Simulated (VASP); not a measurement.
# ZrMo2C3 (R-3m) in VASP: single point with PBE

Aim: the single point of ZrMo2C3 with PBE.

Program: VASP 6.6.1. These are calculated values, not measurements. Logs are shortened: lines on timing, memory, paths and dates and some standing lists are left out, and cuts for length are marked.

## 1. The cell of the first run

Symmetry: R-3m, No. 166, trigonal system. The conventional cell has a = 5.518 Å, b = 5.518 Å, c = 10.120 Å, α = 90.00°, β = 90.00°, γ = 120.00°. Within 3.1 Å of Zr (site symmetry -3m) lie 6 C at 2.32 Å and 2 Mo at 2.86 Å. Within 2.6 Å of Mo (site symmetry 3m) lie 3 C at 1.98 Å. Within 2.6 Å of C (site symmetry 2/m) lie 2 Mo at 1.98 Å and 2 Zr at 2.32 Å.

The cell was generated, and may not be a known phase.

## 2. Single point, PBE

File INCAR:

```
PREC = Accurate ; ENCUT = 600
EDIFF = 1E-6 ; ISMEAR = 0
SIGMA = 0.2 ; LREAL = False
LASPH = True ; NELM = 120
ALGO = Normal ; ISIF = 2
LWAVE = False ; LCHARG = False
GGA = PE ; NBANDS = 35
GGA_COMPAT = False
```

File KPOINTS:

```
regular mesh
0
Gamma
  4 4 4
```

File POSCAR:

```
ZrMo2C3
1.0
    2.7590171897      1.5929193159      3.3734031588
   -2.7590171897      1.5929193159      3.3734031588
    0.0000000000     -3.1858386357      3.3734031569
Zr Mo C
1 2 3
Direct
    0.5000000000      0.5000000000      0.5000000000
    0.2176020625      0.2176020625      0.2176020625
    0.7823979375      0.7823979375      0.7823979375
    0.0000000000      0.5000000000      0.5000000000
    0.5000000000      0.0000000000      0.5000000000
    0.5000000000      0.5000000000      0.0000000000
```

Potentials or basis: VASP PAW PBE potentials, release 64 (Zr_sv, Mo_sv, C).

Started as:

```console
> cat potpaw_PBE.64/Zr_sv/POTCAR potpaw_PBE.64/Mo_sv/POTCAR potpaw_PBE.64/C/POTCAR > POTCAR
> mpirun -np 1 vasp_std > vasp.out
```

OUTCAR:

```text
PREC = Accurate
   ENCUT = 600
   EDIFF = 1E-6
   ISMEAR = 0
   LREAL = False
   LASPH = True
   NELM = 120
   ISIF = 2
   GGA = PE

 ion  position               nearest neighbor table
   1  0.500  0.500  0.500-   6 2.32   6 2.32   4 2.32   5 2.32   5 2.32   4 2.32   2 2.86   3 2.86
                             3 3.23   2 3.23   3 3.23   2 3.23   3 3.23   2 3.23
   2  0.218  0.218  0.218-   4 1.98   5 1.98   6 1.98   1 2.86   1 3.23   1 3.23   1 3.23   3 3.35
                             3 3.35   3 3.35
   3  0.782  0.782  0.782-   4 1.98   5 1.98   6 1.98   1 2.86   1 3.23   1 3.23   1 3.23   2 3.35
                             2 3.35   2 3.35
   4  0.000  0.500  0.500-   2 1.98   3 1.98   1 2.32   1 2.32
   5  0.500  0.000  0.500-   2 1.98   3 1.98   1 2.32   1 2.32
   6  0.500  0.500  0.000-   2 1.98   3 1.98   1 2.32   1 2.32

  LATTYP: Found a trigonal (rhomboedric) cell.
 ALAT       =     4.6399802448
 COS(alpha) =     0.2928581420

  Lattice vectors:

 A1 = (   2.7590171897,   1.5929193159,   3.3734031588)
 A2 = (  -2.7590171897,   1.5929193159,   3.3734031588)
 A3 = (   0.0000000000,  -3.1858386357,   3.3734031569)

Analysis of symmetry for initial positions (statically):
=====================================================================
 Subroutine PRICEL returns:
 Original cell was already a primitive cell.

 Routine SETGRP: Setting up the symmetry group for a
 trigonal (rhombohedral) supercell.

 Subroutine GETGRP returns: Found 12 space group operations
 (whereof 12 operations were pure point group operations)
 out of a pool of 12 trial point group operations.

The static configuration has the point symmetry D_3d.

Analysis of symmetry for dynamics (positions and initial velocities):
=====================================================================
 Subroutine PRICEL returns:
 Original cell was already a primitive cell.

 Routine SETGRP: Setting up the symmetry group for a
 trigonal (rhombohedral) supercell.

 Subroutine GETGRP returns: Found 12 space group operations
 (whereof 12 operations were pure point group operations)
 out of a pool of 12 trial point group operations.

The dynamic configuration has the point symmetry D_3d.

 Subroutine INISYM returns: Found 12 space group operations
 (whereof 12 operations are pure point group operations),
 and found     1 'primitive' translations

----------------------------------------------------------------------------------------

                                     Primitive cell

  volume of cell :      88.9545

  direct lattice vectors                    reciprocal lattice vectors
     2.759017190  1.592919316  3.373403159     0.181223952  0.104629698  0.098812184
    -2.759017190  1.592919316  3.373403159    -0.181223952  0.104629698  0.098812184
     0.000000000 -3.185838636  3.373403157     0.000000000 -0.209259395  0.098812184

  length of vectors
     4.639980245  4.639980245  4.639980245     0.231415951  0.231415951  0.231415951

  position of ions in fractional coordinates (direct lattice)
     0.500000000  0.500000000  0.500000000
     0.217602062  0.217602062  0.217602062
     0.782397938  0.782397938  0.782397938
     0.000000000  0.500000000  0.500000000
     0.500000000  0.000000000  0.500000000
     0.500000000  0.500000000  0.000000000

  ion indices of the primitive-cell ions
   primitive index   ion index
                 1           1
                 2           2
                 3           3
                 4           4
                 5           5
                 6           6

----------------------------------------------------------------------------------------

 KPOINTS: regular mesh

Automatic generation of k-mesh.
 Grid dimensions read from file:
 generate k-points for:    4    4    4

 Generating k-lattice:

  Cartesian coordinates                     Fractional coordinates (reciprocal lattice)
     0.045305988  0.026157424  0.024703046     0.250000000  0.000000000  0.000000000
    -0.045305988  0.026157424  0.024703046     0.000000000  0.250000000  0.000000000
     0.000000000 -0.052314849  0.024703046     0.000000000  0.000000000  0.250000000

  Length of vectors
     0.057853988  0.057853988  0.057853988

  Shift w.r.t. Gamma in fractional coordinates (k-lattice)
     0.000000000  0.000000000  0.000000000

 Subroutine IBZKPT returns following result:
 ===========================================

 Found     13 irreducible k-points:

 Following reciprocal coordinates:
            Coordinates               Weight
  0.000000  0.000000  0.000000      1.000000
  0.250000  0.000000  0.000000      6.000000
  0.500000  0.000000  0.000000      3.000000
  0.250000  0.250000  0.000000      6.000000
  0.500000  0.250000  0.000000     12.000000
 -0.250000  0.250000  0.000000      6.000000
  0.500000  0.500000  0.000000      3.000000
  0.250000  0.250000  0.250000      2.000000
  0.500000  0.250000  0.250000      6.000000
 -0.250000  0.250000  0.250000      6.000000
  0.500000  0.500000  0.250000      6.000000
 -0.250000  0.500000  0.250000      6.000000
  0.500000  0.500000  0.500000      1.000000
   k-points           NKPTS =     13   k-points in BZ     NKDIM =     13   number of bands    NBANDS=     35
   number of dos      NEDOS =    301   number of ions     NIONS =      6
   total plane-waves  NPLWV =  64000
   dimension x,y,z NGX =    40 NGY =   40 NGZ =   40
   dimension x,y,z NGXF=    80 NGYF=   80 NGZF=   80
   ions per type =               1   2   3
   NGX,Y,Z   is equivalent  to a cutoff of  14.33, 14.33, 14.33 a.u.
   NGXF,Y,Z  is equivalent  to a cutoff of  28.66, 28.66, 28.66 a.u.
 SYSTEM =  unknown system
   PREC   = accura    normal or accurate (medium, high low for compatibility)
   ISTART =      0    job   : 0-new  1-cont  2-samecut
   ICHARG =      2    charge: 1-file 2-atom 10-const
   ISPIN  =      1    spin polarized calculation?
   LNONCOLLINEAR =      F non collinear calculations
   LSORBIT =      F    spin-orbit coupling
   LASPH  =      T    aspherical Exc in radial PAW
   ENCUT  =  600.0 eV  44.10 Ry    6.64 a.u.   9.27  9.27  9.27*2*pi/ulx,y,z
   NELM   =    120;   NELMIN=  2; NELMDL= -5     # of ELM steps
   EDIFF  = 0.1E-05   stopping-criterion for ELM
   LREAL  =      F    real-space projection
   EDIFFG = 0.1E-04   stopping-criterion for IOM
   NSW    =      0    number of steps for IOM
   IBRION =     -1    ionic relax: 0-MD 1-quasi-New 2-CG
   NFREE  =      0    steps in history (QN), initial steepest desc. (CG)
   ISIF   =      2    stress and relaxation
   ISYM   =      2    0-nonsym 1-usesym 2-fastsym
   POTIM  = 0.5000    time-step for ionic-motion
   TEBEG  =    0.0;   TEEND  =   0.0 temperature during run
   PSTRESS=    0.0 pullay stress
   NELECT =      52.0000    total number of electrons
   NUPDOWN=      -1.0000    fix difference up-down
   EMIN   =  10.00;   EMAX   =-10.00  energy-range for DOS
   EFERMI =   0.00;   METHOD = LEGACY
   ISMEAR =     0;   SIGMA  =   0.20  broadening in eV -4-tet -1-fermi 0-gaus
   EFERMI_NEDOS =   21; number of points for ismear=-14 and -15
   IALGO  =     38    algorithm
   IMIX   =      4    mixing-type and parameters
     AMIX     =   0.40;   BMIX     =  1.00
     AMIX_MAG =   1.60;   BMIX_MAG =  1.00
  volume/ion in A,a.u.               =      14.83       100.05
  Fermi-wavevector in a.u.,A,eV,Ry     =   1.368842  2.586737 25.493630  1.873729
  Thomas-Fermi vector in A             =   2.494770
   LORBIT       =      0    0 simple, 1 ext, 2 COOP (PROOUT), +10 PAW based schemes
   GGA     = PE    functional components
   LHFCALC =     F    Hartree Fock is set to
   AEXX    =    0.0000 exact exchange contribution
   IVDW    =     0    specifies the selected vdW correction
   LEPSILON=     F    determine dielectric tensor
   LRPA    =     F    only Hartree local field effects (RPA)
 non-spin polarized calculation
 Gauss-broadening in eV      SIGMA  =   0.20
  energy-cutoff  :      600.00
  volume of cell :       88.95
 maximum number of plane-waves:      2975
 NGX is ok and might be reduce to    40

 number of electron      52.0000000 magnetization

 Free energy of the ion-electron system (eV)
  ---------------------------------------------------
  ext. energy  EPLUGINS =         0.00000000
  ---------------------------------------------------
  free energy    TOTEN  =       -54.59205049 eV

  energy without entropy =      -54.50013392  energy(sigma->0) =      -54.54609220

 E-fermi :   7.8697     XC(G=0): -11.2570

 val. band max:        7.8366177954   @ k =   0.2500   0.2500   0.0000
 cond. band min:       7.9266963366   @ k =   0.5000   0.0000   0.0000
 fundamental gap:      0.0900785412
 Fermi energy:         7.8696590422

 k-point     1 :       0.0000    0.0000    0.0000
  band No.  band energies     occupation
      1     -53.2144      2.00000
      2     -53.2011      2.00000
      3     -40.8093      2.00000
      4     -27.4902      2.00000
      5     -27.4883      2.00000
      6     -27.3972      2.00000
[... 27 lines left out ...]
     34      11.4778      0.00000
     35      11.4778      0.00000

 k-point     2 :       0.2500    0.0000    0.0000
  band No.  band energies     occupation
      1     -53.2127      2.00000
      2     -53.2028      2.00000
      3     -40.8095      2.00000
      4     -27.4940      2.00000
      5     -27.4877      2.00000
      6     -27.3958      2.00000
[... 27 lines left out ...]
     34      11.4612      0.00000
     35      11.6828      0.00000

 k-point     3 :       0.5000    0.0000    0.0000
  band No.  band energies     occupation
      1     -53.2098      2.00000
      2     -53.2056      2.00000
      3     -40.8096      2.00000
      4     -27.4968      2.00000
      5     -27.4881      2.00000
      6     -27.3943      2.00000
[... 27 lines left out ...]
     34      11.2873      0.00000
     35      11.5031      0.00000
[... 305 lines left out ...]
 k-point    12 :      -0.2500    0.5000    0.2500
  band No.  band energies     occupation
      1     -53.2097      2.00000
      2     -53.2056      2.00000
      3     -40.8097      2.00000
      4     -27.5067      2.00000
      5     -27.4880      2.00000
      6     -27.4036      2.00000
[... 27 lines left out ...]
     34      11.8602      0.00000
     35      12.3055      0.00000

 k-point    13 :       0.5000    0.5000    0.5000
  band No.  band energies     occupation
      1     -53.2137      2.00000
      2     -53.2014      2.00000
      3     -40.8096      2.00000
      4     -27.5085      2.00000
      5     -27.4822      2.00000
      6     -27.3903      2.00000
[... 27 lines left out ...]
     34      12.0727      0.00000
     35      12.5676      0.00000

------------------------ aborting loop because EDIFF is reached ----------------------------------------

  FORCE on cell =-STRESS in cart. coord.  units (eV):
  Direction    XX          YY          ZZ          XY          YZ          ZX
  --------------------------------------------------------------------------------------
  -------------------------------------------------------------------------------------
  Total        0.0016671      0.0016671     -0.1036583      0.0000000      0.0000000      0.0000000
  in kB        0.0300260      0.0300260     -1.8670116      0.0000000      0.0000000      0.0000000
  external PRESSURE =      -0.6023199 kB  Pullay stress =       0.0000000 kB

 VOLUME and BASIS-vectors are now :
 -----------------------------------------------------------------------------
  energy-cutoff  :      600.00
  volume of cell :       88.95
      direct lattice vectors                 reciprocal lattice vectors
     2.759017190  1.592919316  3.373403159     0.181223952  0.104629698  0.098812184
    -2.759017190  1.592919316  3.373403159    -0.181223952  0.104629698  0.098812184
     0.000000000 -3.185838636  3.373403157     0.000000000 -0.209259395  0.098812184

 POSITION                                       TOTAL-FORCE (eV/Angst)
 -----------------------------------------------------------------------------------
      0.00000     -0.00000      5.06010         0.000000      0.000000     -0.000000
      0.00000     -0.00000      2.20218         0.000000      0.000000     -0.079710
      0.00000     -0.00000      7.91803         0.000000     -0.000000      0.079710
     -1.37951     -0.79646      3.37340         0.000000      0.000000     -0.000000
      1.37951     -0.79646      3.37340        -0.000000      0.000000     -0.000000
      0.00000      1.59292      3.37340        -0.000000     -0.000000     -0.000000
 -----------------------------------------------------------------------------------
    total drift:                                0.000000     -0.000000      0.000000

  FREE ENERGIE OF THE ION-ELECTRON SYSTEM (eV)
  ---------------------------------------------------
  free  energy   TOTEN  =       -54.5920504894 eV

  energy  without entropy=      -54.5001339181  energy(sigma->0) =      -54.54609220
```

Wall time 52 s (1 thread of Intel Xeon 8481C, shared host); peak memory 0.26 GiB.

What came out:

```yaml
Free_energy: -54.5921 eV
Pressure: -0.1 GPa
Largest_force: 0.080 eV/Å
Band_gap_on_the_k_mesh: zero (bands 26 and 27 overlap by 0.43 eV)
```

Forces on the atoms (eV/Å):
```
Zr   0.000  0.000  0.000
Mo   0.000  0.000 -0.080
Mo   0.000  0.000  0.080
C    0.000  0.000  0.000
C    0.000  0.000  0.000
C    0.000  0.000  0.000
```

Caveat: the k points lie up to 0.36 Å⁻¹ apart.

The gap in the log of VASP goes by the Fermi energy; the results here count the filled bands.